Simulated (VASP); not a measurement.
# ZnSi11N15 (a cell with a defect) in VASP: a series of runs

The runs below take ZnSi11N15 (a cell with a defect) through single point, with PBE.

All numbers are computed with VASP 6.6.1; they aren't measurements. Logs are shortened: lines on timing, memory, paths and dates and some standing lists are left out, and cuts for length are marked.

## 1. The cell of the first run

The cell holds a defect, 27 atoms: a = 7.663 Å, b = 7.663 Å, c = 5.852 Å, α = 90.00°, β = 90.00°, γ = 120.00°.

## 2. Single point, PBE, collinear spin

Input file INCAR:

```
SYSTEM = ZnSi11N15
ALGO = Normal
EDIFF = 1E-6
ENCUT = 520
GGA = PE
GGA_COMPAT = .False.
ISIF = 2
ISMEAR = -1
ISPIN = 2
LASPH = .True.
LCHARG = .True.
LELF = .True.
LORBIT = 11
LREAL = .False.
LVHAR = .True.
LWAVE = .False.
MAGMOM = 0 0 0 0 0 0 0 0 0 0 0 0.02 0.21 0.01 0 0 0.04 0 0.01 0.02 0.01 0.42 0 0.04 0 0.01 0.02
NBANDS = 88
NELM = 200
NUPDOWN = 1.0
PREC = Accurate
SIGMA = 0.01
```

Input file KPOINTS:

```
k-points
0
Gamma
  1 1 1
  0 0 0
```

Input file POSCAR:

```
ZnSi11N15
1.0
    7.6633883300      0.0000000000      0.0000000000
   -3.8316941700      6.6366889800      0.0000000000
    0.0000000000      0.0000000000      5.8522780000
Si N Zn
11 15 1
Direct
    0.2284643665      0.8210914447      0.3753513847
    0.3955129898      0.2284076578      0.1249114132
    0.8241213202      0.6010955286      0.1249107037
    0.1772352050      0.4024530623      0.3724909562
    0.5953618463      0.7725804604      0.3756804717
    0.7725266084      0.1799699915      0.1249153552
    0.2284604866      0.8210898028      0.8744856370
    0.8204578528      0.5948396980      0.6249111317
    0.1772365623      0.4024505339      0.8773344326
    0.5953600002      0.7725815516      0.8741404770
    0.7835518718      0.1763122170      0.6249152144
    0.3339074338      0.6680156808      0.3804843471
    0.6639012887      0.3370889514      0.1249163183
    0.9647330741      0.6735930776      0.3779738961
    0.3044843289      0.9661417944      0.1249151898
    0.6733010880      0.7111819419      0.1249096563
    0.3199460576      0.2929905610      0.3622664546
    0.0291880853      0.3473852515      0.1249121601
    0.7051260626      0.0361788723      0.3744828853
    0.3339055065      0.6680177592      0.8693346372
    0.9647310291      0.6735958715      0.8718496159
    0.6769250917      1.3308591460      0.6249118826
    0.6718876047      0.7078275318      0.6249125041
    0.3199585153      0.2929986236      0.8875534948
    0.0409491759      0.3276639796      0.6249143696
    0.7051262938      0.0361794992      0.8753468430
    0.3736115983      0.1753242371      0.6249065736
```

Potentials or basis: VASP PAW PBE potentials, release 64 (Si, N, Zn).

On the command line:

```bash
$ cat potpaw_PBE.64/Si/POTCAR potpaw_PBE.64/N/POTCAR potpaw_PBE.64/Zn/POTCAR > POTCAR
$ mpirun -np 1 vasp_gam > vasp.out
```

OUTCAR:

```text
SYSTEM = ZnSi11N15
   EDIFF = 1E-6
   ENCUT = 520
   GGA = PE
   ISIF = 2
   ISMEAR = -1
   ISPIN = 2
   LASPH = .True.
   LORBIT = 11
   LREAL = .False.
   NELM = 200
   NUPDOWN = 1.0
   PREC = Accurate

 ion  position               nearest neighbor table
   1  0.228  0.821  0.375-  12 1.73  15 1.75  14 1.75  27 2.78   7 2.92   7 2.93   5 3.01   4 3.03
                             3 3.06   8 3.08   2 3.09
   2  0.396  0.228  0.125-  24 1.67  17 1.67  15 1.77  13 1.79  27 2.95  27 2.95   9 2.98   4 2.98
                             7 3.09   1 3.09   6 3.09   3 3.09
   3  0.824  0.601  0.125-  16 1.74  21 1.75  14 1.75  13 1.77   8 2.93   8 2.93   5 3.04  10 3.04
                             6 3.05   7 3.06   1 3.06   2 3.09
   4  0.177  0.402  0.372-  17 1.68  25 1.73  18 1.76  12 1.77   9 2.90   9 2.95   2 2.98  11 3.01
                             1 3.03   5 3.04   6 3.06
   5  0.595  0.773  0.376-  23 1.73  16 1.74  12 1.75  19 1.76  10 2.92  10 2.94   1 3.01   4 3.04
                             3 3.04   8 3.05  11 3.05   6 3.08
   6  0.773  0.180  0.125-  18 1.73  19 1.75  26 1.75  13 1.77  11 2.93  11 2.93   3 3.05   4 3.06
                             9 3.06   5 3.08  10 3.08   2 3.09
   7  0.228  0.821  0.874-  20 1.73  15 1.75  21 1.75  27 2.78   1 2.92   1 2.93  10 3.01   9 3.03
                             3 3.06   8 3.08   2 3.09
   8  0.820  0.595  0.625-  21 1.73  14 1.73  23 1.74  22 1.75   3 2.93   3 2.93   5 3.05  10 3.05
                            11 3.08   1 3.08   7 3.08
   9  0.177  0.402  0.877-  24 1.68  25 1.73  18 1.76  20 1.77   4 2.90   4 2.95   2 2.98  11 3.01
[... 5 lines left out ...]
  12  0.334  0.668  0.380-   1 1.73   5 1.75   4 1.77
  13  0.664  0.337  0.125-   3 1.77   6 1.77   2 1.79
  14  0.965  0.674  0.378-   8 1.73   3 1.75   1 1.75
  15  0.304  0.966  0.125-   7 1.75   1 1.75   2 1.77
  16  0.673  0.711  0.125-   5 1.74  10 1.74   3 1.74
  17  0.320  0.293  0.362-   2 1.67   4 1.68  27 1.93
  18  0.029  0.347  0.125-   6 1.73   4 1.76   9 1.76
  19  0.705  0.036  0.374-  11 1.74   6 1.75   5 1.76
  20  0.334  0.668  0.869-   7 1.73  10 1.75   9 1.77
  21  0.965  0.674  0.872-   8 1.73   3 1.75   7 1.75
  22  0.677  0.331  0.625-  11 1.74   8 1.75  27 2.01
  23  0.672  0.708  0.625-  10 1.73   5 1.73   8 1.74
  24  0.320  0.293  0.888-   2 1.67   9 1.68  27 1.93
  25  0.041  0.328  0.625-  11 1.72   9 1.73   4 1.73
  26  0.705  0.036  0.875-  11 1.74   6 1.75  10 1.76
  27  0.374  0.175  0.625-  17 1.93  24 1.93  22 2.01   1 2.78   7 2.78   2 2.95   2 2.95

  LATTYP: Found a hexagonal cell.
 ALAT       =     7.6633883300
 C/A-ratio  =     0.7636671597

  Lattice vectors:

 A1 = (   7.6633883300,   0.0000000000,   0.0000000000)
 A2 = (  -3.8316941700,   6.6366889800,   0.0000000000)
 A3 = (   0.0000000000,   0.0000000000,   5.8522780000)

Analysis of symmetry for initial positions (statically):
=====================================================================
 Subroutine PRICEL returns:
 Original cell was already a primitive cell.

 Routine SETGRP: Setting up the symmetry group for a
 hexagonal supercell.

 Subroutine GETGRP returns: Found  1 space group operations
 (whereof  1 operations were pure point group operations)
 out of a pool of 24 trial point group operations.

The static configuration has the point symmetry C_1 .

Analysis of symmetry for dynamics (positions and initial velocities):
=====================================================================
 Subroutine PRICEL returns:
 Original cell was already a primitive cell.

 Routine SETGRP: Setting up the symmetry group for a
 hexagonal supercell.

 Subroutine GETGRP returns: Found  1 space group operations
 (whereof  1 operations were pure point group operations)
 out of a pool of 24 trial point group operations.

The dynamic configuration has the point symmetry C_1 .

Analysis of structural, dynamic, and magnetic symmetry:
=====================================================================
 Subroutine PRICEL returns:
 Original cell was already a primitive cell.

 Routine SETGRP: Setting up the symmetry group for a
 hexagonal supercell.

 Subroutine GETGRP returns: Found  1 space group operations
 (whereof  1 operations were pure point group operations)
 out of a pool of 24 trial point group operations.

The overall configuration has the point symmetry C_1 .

 Subroutine INISYM returns: Found  1 space group operations
 (whereof  1 operations are pure point group operations),
[... 110 lines left out ...]
   NGX,Y,Z   is equivalent  to a cutoff of  13.02, 13.02, 13.64 a.u.
   NGXF,Y,Z  is equivalent  to a cutoff of  26.03, 26.03, 27.27 a.u.
 SYSTEM =  ZnSi11N15
   PREC   = accura    normal or accurate (medium, high low for compatibility)
   ISTART =      0    job   : 0-new  1-cont  2-samecut
   ICHARG =      2    charge: 1-file 2-atom 10-const
   ISPIN  =      2    spin polarized calculation?
   LNONCOLLINEAR =      F non collinear calculations
   LSORBIT =      F    spin-orbit coupling
   LASPH  =      T    aspherical Exc in radial PAW
   ENCUT  =  520.0 eV  38.22 Ry    6.18 a.u.  14.25 14.25 10.88*2*pi/ulx,y,z
   NELM   =    200;   NELMIN=  2; NELMDL= -5     # of ELM steps
   EDIFF  = 0.1E-05   stopping-criterion for ELM
   LREAL  =      F    real-space projection
   EDIFFG = 0.1E-04   stopping-criterion for IOM
   NSW    =      0    number of steps for IOM
   IBRION =     -1    ionic relax: 0-MD 1-quasi-New 2-CG
   NFREE  =      0    steps in history (QN), initial steepest desc. (CG)
   ISIF   =      2    stress and relaxation
   ISYM   =      2    0-nonsym 1-usesym 2-fastsym
   POTIM  = 0.5000    time-step for ionic-motion
   TEBEG  =    0.0;   TEEND  =   0.0 temperature during run
   PSTRESS=    0.0 pullay stress
   NELECT =     131.0000    total number of electrons
   NUPDOWN=       1.0000    fix difference up-down
   EMIN   =  10.00;   EMAX   =-10.00  energy-range for DOS
   EFERMI =   0.00;   METHOD = LEGACY
   ISMEAR =    -1;   SIGMA  =   0.01  broadening in eV -4-tet -1-fermi 0-gaus
   EFERMI_NEDOS =   21; number of points for ismear=-14 and -15
   IALGO  =     38    algorithm
   IMIX   =      4    mixing-type and parameters
     AMIX     =   0.40;   BMIX     =  1.00
     AMIX_MAG =   1.60;   BMIX_MAG =  1.00
  volume/ion in A,a.u.               =      11.02        74.39
  Fermi-wavevector in a.u.,A,eV,Ry     =   1.245278  2.353233 21.098777  1.550716
  Thomas-Fermi vector in A             =   2.379507
   LORBIT       =     11    0 simple, 1 ext, 2 COOP (PROOUT), +10 PAW based schemes
   GGA     = PE    functional components
   LHFCALC =     F    Hartree Fock is set to
   AEXX    =    0.0000 exact exchange contribution
   IVDW    =     0    specifies the selected vdW correction
   LEPSILON=     F    determine dielectric tensor
   LRPA    =     F    only Hartree local field effects (RPA)
 spin polarized calculation
  energy-cutoff  :      520.00
  volume of cell :      297.64
 maximum number of plane-waves:      3980
 NGX is ok and might be reduce to    60
   NGX = 29   NGY = 29   NGZ = 21

 number of electron     131.0000000 magnetization       1.0000104

 Free energy of the ion-electron system (eV)
  ---------------------------------------------------
  ext. energy  EPLUGINS =         0.00000000
  ---------------------------------------------------
  free energy    TOTEN  =      -206.31372366 eV

  energy without entropy =     -206.31372366  energy(sigma->0) =     -206.31372366

 E-fermi :   6.1151     XC(G=0): -10.6192

 val. band max:        5.8937706696   @ k =   0.0000   0.0000   0.0000
 cond. band min:       6.3363947696   @ k =   0.0000   0.0000   0.0000
 fundamental gap:      0.4426241000
 Fermi energy:         6.1706710102

 spin component 1

 k-point     1 :       0.0000    0.0000    0.0000
  band No.  band energies     occupation
      1     -11.9680      1.00000
      2     -10.6855      1.00000
      3     -10.3901      1.00000
      4     -10.1021      1.00000
      5      -9.8416      1.00000
      6      -9.6950      1.00000
[... 69 lines left out ...]
     76      11.5157      0.00000
     77      11.5911      0.00000
 Fermi energy:         6.1150862874

 spin component 2

 k-point     1 :       0.0000    0.0000    0.0000
  band No.  band energies     occupation
      1     -11.9227      1.00000
      2     -10.6764      1.00000
      3     -10.3772      1.00000
      4      -9.9716      1.00000
      5      -9.7861      1.00000
      6      -9.6792      1.00000
[... 69 lines left out ...]
     76      11.5397      0.00000
     77      11.5982      0.00000
 [bands above 77 left out]

------------------------ aborting loop because EDIFF is reached ----------------------------------------

  FORCE on cell =-STRESS in cart. coord.  units (eV):
  Direction    XX          YY          ZZ          XY          YZ          ZX
  --------------------------------------------------------------------------------------
  -------------------------------------------------------------------------------------
  Total        2.8989643     -6.3504531     17.0440253     -1.5161882     -0.0001577      0.0002856
  in kB       15.6047281    -34.1836197     91.7456550     -8.1614335     -0.0008489      0.0015373
  external PRESSURE =      24.3889211 kB  Pullay stress =       0.0000000 kB

 VOLUME and BASIS-vectors are now :
 -----------------------------------------------------------------------------
  energy-cutoff  :      520.00
  volume of cell :      297.64
      direct lattice vectors                 reciprocal lattice vectors
     7.663388330  0.000000000  0.000000000     0.130490582  0.075338772  0.000000000
    -3.831694170  6.636688980  0.000000000     0.000000000  0.150677545  0.000000000
     0.000000000  0.000000000  5.852278000     0.000000000  0.000000000  0.170873632

 POSITION                                       TOTAL-FORCE (eV/Angst)
 -----------------------------------------------------------------------------------
     -1.39536      5.44933      2.19666        -0.012209     -0.012125     -0.012860
      2.15578      1.51587      0.73102         0.017339     -0.018766      0.000111
      4.01235      3.98928      0.73101         0.006837      0.016938      0.000283
     -0.18385      2.67096      2.17992        -0.019746      0.015852      0.005059
      1.60220      5.12738      2.19859         0.003646     -0.005580      0.000462
      5.23058      1.19440      0.73104        -0.000161     -0.001711     -0.000103
[... 19 lines left out ...]
      5.26503      0.24011      5.12277        -0.003060      0.009789     -0.004427
      2.19134      1.16357      3.65713         0.002389     -0.042179      0.000316
 -----------------------------------------------------------------------------------
    total drift:                                0.000977     -0.000022     -0.000075

  FREE ENERGIE OF THE ION-ELECTRON SYSTEM (eV)
  ---------------------------------------------------
  free  energy   TOTEN  =      -206.3137236590 eV

  energy  without entropy=     -206.3137236589  energy(sigma->0) =     -206.31372366

 total charge

# of ion       s       p       d       tot
------------------------------------------
    1        0.710   0.894   0.000   1.604
    2        0.685   0.994   0.000   1.679
    3        0.659   0.949   0.000   1.608
    4        0.667   0.979   0.000   1.646
    5        0.662   0.960   0.000   1.622
    6        0.664   0.956   0.000   1.620
[... 19 lines left out ...]
   26        1.203   2.741   0.000   3.944
   27        0.524   0.601   9.815  10.940
--------------------------------------------------
tot         26.161  51.799   9.815  87.775

 magnetization (x)

# of ion       s       p       d       tot
------------------------------------------
    1       -0.000  -0.001   0.000  -0.001
    2       -0.001  -0.003   0.000  -0.004
    3       -0.001  -0.002   0.000  -0.002
    4       -0.000  -0.000   0.000  -0.001
    5       -0.000  -0.000   0.000  -0.000
    6       -0.001  -0.001   0.000  -0.002
[... 19 lines left out ...]
   26       -0.000   0.007   0.000   0.007
   27       -0.003  -0.002   0.021   0.016
--------------------------------------------------
tot          0.009   0.678   0.021   0.708
```

It took 3.8 min on 1 thread of Intel Xeon 8481C, shared host; peak memory 0.52 GiB.

Results:

| Property | Result |
| --- | --- |
| Free energy | -206.3137 eV |
| Pressure | 2.4 GPa |
| Largest force | 0.060 eV/Å |
| Net moment | 1.00 μB per cell |
| Site moments | Si -0.00, -0.01 (each value once); N +0.01, +0.19, -0.00, +0.04, +0.40 (each value once); Zn +0.02 μB |
| Valence electrons inside the program's atomic spheres | Si 1.60, 1.68, 1.61, 1.65, 1.62, 1.63, 1.66 (each value once); N 3.94, 3.88, 3.90, 3.96, 3.93, 3.95, 3.79, 3.98 (each value once); Zn 10.94 |

Forces on the atoms (eV/Å):
```
Si  -0.012 -0.012 -0.013
Si   0.017 -0.019  0.000
Si   0.007  0.017  0.000
Si  -0.020  0.016  0.005
Si   0.004 -0.006  0.000
Si   0.000 -0.002  0.000
Si  -0.012 -0.012  0.012
Si   0.004  0.026  0.000
Si  -0.020  0.016 -0.005
Si   0.004 -0.006  0.000
Si   0.013 -0.018  0.000
N    0.009 -0.016  0.004
N   -0.014 -0.020  0.000
N   -0.009 -0.008  0.008
N   -0.005  0.040  0.000
N   -0.007  0.003  0.000
N   -0.009  0.011 -0.059
N    0.011 -0.002  0.000
N   -0.003  0.010  0.004
N    0.009 -0.017 -0.004
N   -0.009 -0.008 -0.008
N    0.050  0.022  0.000
N   -0.002 -0.004  0.000
N   -0.009  0.011  0.059
N    0.006  0.008  0.000
N   -0.003  0.010 -0.004
Zn   0.002 -0.042  0.000
```

Caveat: the k points lie up to 1.07 Å⁻¹ apart, too coarse for converged energies, forces and pressures; the total moment is fixed, so each spin has its own Fermi level and the state may be an excited one.

(Part 1 of 2 ends here.)
